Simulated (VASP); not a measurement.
Here is a VASP 6.6.1 calculation.

Contents of INCAR:

```
SYSTEM = Yb
ALGO     = Normal         ! electronic algorithm
EDIFF    = 1E-8           ! SCF threshold, eV
ENCUT    = 520            ! plane-wave cutoff, eV
GGA      = PS             ! functional
ISIF     = 2              ! what is computed and relaxed
ISMEAR   = -1             ! smearing method
LASPH    = .True.         ! aspherical terms in the spheres
LCHARG   = .False.        ! write CHGCAR
LEFG     = .True.       
LREAL    = .False.        ! projectors in reciprocal space
LWAVE    = .False.        ! write WAVECAR
NBANDS   = 18             ! bands
NELM     = 80             ! most SCF steps
PREC     = Accurate       ! precision mode
SIGMA    = 0.03           ! smearing width, eV
```

File KPOINTS:

```
k-points
0
Gamma
  12 12 12
  0 0 0
```

The input POSCAR:

```
Yb
1.0
    0.0000000000      2.8063637500      2.7246250000
    2.8063637500      0.0000000000      2.7246250000
    2.8063637500      2.8063637500      0.0000000000
Yb
1
Direct
    0.0000000000      0.0000000000      0.0000000000
```

Potentials or basis: VASP PAW PBE potentials, release 64 (Yb).

Run with:

```console
$ cat potpaw_PBE.64/Yb/POTCAR > POTCAR
$ mpirun -np 1 vasp_std > vasp.out
```

Task: What does it give for the band gap on the k mesh?

Result: Zero (bands 12 and 13 overlap by 0.12 eV).

Task: What does it give for the pressure?

Result: -3.9 GPa.

Stress tensor (GPa, compression positive):
```
-4.00  0.00  0.00
 0.00 -4.00  0.00
 0.00  0.00 -3.80
```

Caveat: the cell differs from its parent crystal (x and y stretched by +3 %, z held); the cell stands under tension; without QUAD_EFG the Cq values of the log hold for a quadrupole moment of 1 mb, not for the nuclei; the PAW data sets were made with another functional, which shifts forces and pressure a little; spin-orbit coupling is left out, which moves the levels of the heavy elements. Spin polarisation is off, so any magnetic state and its effect on volume and gap are missing.

Run time: the VASP run behind this took 8.7 min of wall time on one MPI rank of virtual AMD Turin. The host was shared, so the time is rough.
